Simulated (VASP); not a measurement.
Write the native input for VASP 6.6.1 that does the following.

* Task: single point
* Functional: LDA
* Potentials or basis: VASP PAW LDA potentials, release 64 (Mg, S)
* Cutoff: 520 eV
* k mesh: 5 × 5 × 3
* Occupations: gaussian, width 0.01 eV
* Spin: no spin polarisation
* Dipole correction: no
* k mesh for the DOS: 8 × 8 × 5
* Occupations for the DOS: tetrahedron
* Further INCAR settings: ALGO = Normal; EDIFF = 1e-06

Crystal: MgS.

```
Mg S
1.0
     4.03462    0.00000    0.00000
    -2.01731    3.49409    0.00000
     0.00000    0.00000    6.43229
Mg S
2 2
Cartesian
  2.0173 1.1647 3.1888
  0.0000 2.3294 6.4050
  0.0000 2.3294 2.4394
  2.0173 1.1647 5.6555
```

One way to write it, as run:

POSCAR

```
MgS
1.0
    4.0346200000      0.0000000000      0.0000000000
   -2.0173100000      3.4940900000      0.0000000000
    0.0000000000      0.0000000000      6.4322900000
Mg S
2 2
Direct
    0.6666666667      0.3333333333      0.4957500000
    0.3333333333      0.6666666667      0.9957500000
    0.3333333333      0.6666666667      0.3792400000
    0.6666666667      0.3333333333      0.8792400000
```

INCAR.step1

```
PREC     = Accurate       # precision mode
ENCUT    = 520            # plane-wave cutoff, eV
EDIFF    = 1E-6           # SCF threshold, eV
ISMEAR   = 0              # smearing method
SIGMA    = 0.01           # smearing width, eV
LREAL    = F              # projectors in reciprocal space
LASPH    = T              # aspherical terms in the spheres
NELM     = 120            # most SCF steps
ALGO     = Normal         # electronic algorithm
ISIF     = 2              # what is computed and relaxed
LWAVE    = F              # write WAVECAR
LCHARG   = T              # write CHGCAR
GGA      = CA             # functional
NBANDS   = 16             # bands
GGA_COMPAT= F            
NEDOS    = 2001           # points of the DOS
LORBIT   = 11             # projections on sites
```

KPOINTS.step1

```
Automatic mesh
0
Gamma
  5 5 3
```

INCAR.step2

```
PREC     = Accurate       # precision mode
ENCUT    = 520            # plane-wave cutoff, eV
EDIFF    = 1E-6           # SCF threshold, eV
ISMEAR   = -5             # smearing method
SIGMA    = 0.01           # smearing width, eV
LREAL    = F              # projectors in reciprocal space
LASPH    = T              # aspherical terms in the spheres
NELM     = 120            # most SCF steps
ALGO     = Normal         # electronic algorithm
ISIF     = 2              # what is computed and relaxed
LWAVE    = F              # write WAVECAR
LCHARG   = F              # write CHGCAR
GGA      = CA             # functional
LORBIT   = 11             # projections on sites
NEDOS    = 2001           # points of the DOS
ICHARG   = 11             # starting density
GGA_COMPAT= F
```

KPOINTS.step2

```
Automatic mesh
0
Gamma
  8 8 5
```

Potentials or basis: VASP PAW LDA potentials, release 64 (Mg, S).

Launch:

```bash
$ cat potpaw_LDA.64/Mg/POTCAR potpaw_LDA.64/S/POTCAR > POTCAR
$ cp INCAR.step1 INCAR
$ cp KPOINTS.step1 KPOINTS
$ mpirun -np 1 vasp_std > vasp.out
$ cp INCAR.step2 INCAR
$ cp KPOINTS.step2 KPOINTS
$ mpirun -np 1 vasp_std > vasp.out
```

It gave:

* Valence electrons inside the program's atomic spheres: Mg 0.36; S 3.80

Wall time 17 s on 1 thread of Intel Xeon 8481C (shared host), peak memory 0.17 GiB.
